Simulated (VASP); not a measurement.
Here is a VASP 6.6.1 calculation.

Contents of INCAR:

```
PREC = Accurate
ENCUT = 520
EDIFF = 1E-7
ISMEAR = 0
SIGMA = 0.05
LREAL = False
LASPH = True
NELM = 200
ALGO = Normal
ISIF = 2
LWAVE = False
LCHARG = False
ISPIN = 2
MAGMOM = 0 0 0 0 0 0 3
LORBIT = 11
LDIPOL = True
IDIPOL = 3
DIPOL = 0.5 0.5 0.360
GGA = PE
IBRION = 2
NSW = 36
EDIFFG = -0.025
GGA_COMPAT = False
NELMIN = 4
NELMDL = -8
KPAR = 4
```

The input KPOINTS:

```
regular mesh
0
Gamma
  9 9 1
```

The input POSCAR:

```
Si6N
1.0
    3.8512806261      0.0000000000      0.0000000000
   -1.9256403131      3.3353068593      0.0000000000
    0.0000000000      0.0000000000     22.5327139716
Si N
6 1
Selective dynamics
Direct
    0.6666666667      0.3333333333      0.1775196723  F F F
    0.3333333333      0.6666666667      0.2130730340  F F F
    0.3333333333      0.6666666667      0.3187592658  F F F
    0.6666666667      0.3333333333      0.3526875901  F F F
    0.6666666667      0.3333333333      0.4598337302  F F F
    0.3333333333      0.6666666667      0.4896309422  F F F
    0.3333333333      1.1666666667      0.5079229962  F F T
```

Potentials or basis: VASP PAW PBE potentials, release 64 (Si, N).

Launch:

```bash
$ cat potpaw_PBE.64/Si/POTCAR potpaw_PBE.64/N/POTCAR > POTCAR
$ mpirun -np 4 vasp_std > vasp.out
```

(1) Estimate the net moment.

(2) What does it give for the energy gained by relaxing?

(3) Estimate the site moments.

## Answers

(1) -0.89 μB per cell.

(2) 66.0 meV/atom.

(3) Si -0.20, -0.02, -0.05, -0.01 (each value once); N -0.03 μB.

Caveat: a moment this small can come from the mesh or the smearing.

Run time: the PBE relaxation behind this (7 atoms in its input) took 13 min of wall time on 4 MPI ranks of Intel Xeon Platinum 8375C (Ice Lake). The host was shared with other jobs, which can slow a run.
